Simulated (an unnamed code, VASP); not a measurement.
## SiC in VASP and in the unnamed code

Contents of INCAR:

```
  PREC = Accurate
  ENCUT = 600
  EDIFF = 1E-7
  ISMEAR = 0
  SIGMA = 0.1
  LREAL = False
  LASPH = True
  NELM = 120
  ALGO = Normal
  ISIF = 3
  LWAVE = False
  LCHARG = False
  GGA = CA
  IBRION = 2
  NSW = 100
  EDIFFG = -0.05
  GGA_COMPAT = False
  NELMIN = 4
```

KPOINTS

```
Automatic mesh
0
Gamma
  9 9 4
```

File POSCAR:

```
SiC
1.0
    3.0760000000      0.0000000000      0.0000000000
   -1.5380000000      2.6638941420      0.0000000000
    0.0000000000      0.0000000000      5.0480000000
Si C
2 2
Direct
    0.3333333333      0.6666666667      0.0000000000
    0.6666666667      0.3333333333      0.5000000000
    0.3333333333      0.6666666667      0.3850000000
    0.6666666667      0.3333333333      0.8850000000
```

Input for the unnamed code:

```yaml
crystal:
  lattice:
    - [3.076, 0.0, 0.0]
    - [-1.538, 2.663894142, 0.0]
    - [0.0, 0.0, 5.048]
  atoms:
    - { symbol: Si, position: [0.3333333333, 0.6666666667, 0.0] }
    - { symbol: Si, position: [0.6666666667, 0.3333333333, 0.5] }
    - { symbol: C, position: [0.3333333333, 0.6666666667, 0.385] }
    - { symbol: C, position: [0.6666666667, 0.3333333333, 0.885] }
basis:
  ecutwfc: 420
kpoints:
  mp_grid: { grid: [9, 9, 4] }
hamiltonian:
  xc: lda
scf:
  occupations: { method: gaussian, width: 0.1 }
output:
  forces: true
  stress: true
  eigenvalues: true
relax:
  adjacent_minimum: "off"
  f_tol: 0.05
  max_steps: 80
  cell: { stress_tol: 0.5 }
```

Alike in both runs: task relaxation of cell and atoms; functional LDA; k mesh 9 × 9 × 4; occupations gaussian, width 0.1 eV; no spin polarisation.

|  | VASP | unnamed code |
| --- | --- | --- |
| version | VASP 6.6.1 | unnamed code |
| potentials or method | VASP PAW LDA potentials, release 64 (Si, C) | scalar-relativistic, plane waves, PAW |
| plane-wave cutoff (eV) | 600 | 420 |
| valence electrons in the cell | 16 | 16 |

|  | VASP | unnamed code | unnamed code less VASP |
| --- | --- | --- | --- |
| gap on the k mesh at the Fermi level, each at its own relaxed structure (eV) | 2.10 | 2.13 | +0.031 |
| relaxed volume (Å³/atom) | 10.15 | 10.15 | -0.002 |
| relaxed length of the cell vector where the two differ most in proportion (Å) | 5.021 | 5.015 | -0.0053 |

LDA's correlation is that of Perdew and Zunger in VASP and of Perdew and Wang (1992) in the unnamed code.

How long it took:

|  | VASP | unnamed code |
| --- | --- | --- |
| wall time | not given | 5.6 s |
| run on | 1 core | 2 threads |
| processor | Intel Xeon 8481C | Arm Neoverse V2 |
| launch command | `mpirun -np 1 vasp_std > vasp.out` | `dft run input.yaml --threads 2 --pin off --max-ram 5120MiB --backend cpu --events-out ev --progress --plain --runs-dir out` |

Each run was timed once on a host shared with other jobs, which can slow it. The unnamed code's time covers its whole relaxation, of 5 steps. The unnamed code was a development build.
